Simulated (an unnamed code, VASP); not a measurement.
Two plane-wave programs on Ir

The input INCAR:

```
SYSTEM = Ir
  PREC = Accurate
  ENCUT = 500
  EDIFF = 1E-6
  ISMEAR = 0
  SIGMA = 0.1
  LREAL = .False.
  LASPH = .True.
  NELM = 120
  ALGO = Normal
  ISIF = 2
  LWAVE = .False.
  LCHARG = .True.
  GGA = PE
  LELF = .True.
  LVHAR = .True.
  NBANDS = 10
  GGA_COMPAT = .False.
```

Contents of KPOINTS:

```
Automatic mesh
0
Gamma
  8 8 8
  0 0 0
```

POSCAR

```
Ir
1.0
    0.0000000000      1.9117432834      1.9117432834
    1.9117432834      0.0000000000      1.9117432834
    1.9117432834      1.9117432834      0.0000000000
Ir
1
Direct
    0.0000000000      0.0000000000      0.0000000000
```

Input for the unnamed code:

```yaml
crystal:
  lattice:
    - [0.0, 1.9117432834, 1.9117432834]
    - [1.9117432834, 0.0, 1.9117432834]
    - [1.9117432834, 1.9117432834, 0.0]
  atoms:
    - { symbol: Ir, position: [0.0, 0.0, 0.0] }
basis:
  ecutwfc: 420
kpoints:
  mp_grid: { grid: [8, 8, 8] }
hamiltonian:
  xc: pbe
scf:
  occupations: { method: gaussian, width: 0.1 }
output:
  forces: true
  stress: true
  eigenvalues: true
```

Alike in both runs: task single point; functional PBE; k mesh 8 × 8 × 8; occupations gaussian, width 0.1 eV; no spin polarisation.

```csv
,VASP,unnamed code
version,VASP 6.6.1,unnamed code
potentials or method,"VASP PAW PBE potentials, release 64 (Ir)","scalar-relativistic, plane waves, PAW"
plane-wave cutoff (eV),500,420
valence electrons in the cell,9,17
```

```tsv
	VASP	unnamed code	unnamed code less VASP
gap on the k mesh at the Fermi level (eV)	none	none	-
pressure (GPa)	16.2	15.5	-0.64
```

A gap of «none» marks a metal or a gap that the smearing closes. VASP's potentials hold 9 valence electrons a cell and the unnamed code's 17, so a difference there can come from the potentials and not from the codes.

Neither program's run includes spin-orbit coupling.

How long it took:

- unnamed code: 0.38 s of wall time on 2 threads of an Arm Neoverse V1, started by `dft run input.yaml --threads 2 --pin off --max-ram 5120MiB --backend cpu --events-out ev --progress --plain --runs-dir out`.

Each time is that of a single run on a shared host, so it is rough. A time includes anything else that the run computed. The unnamed code was a development build.
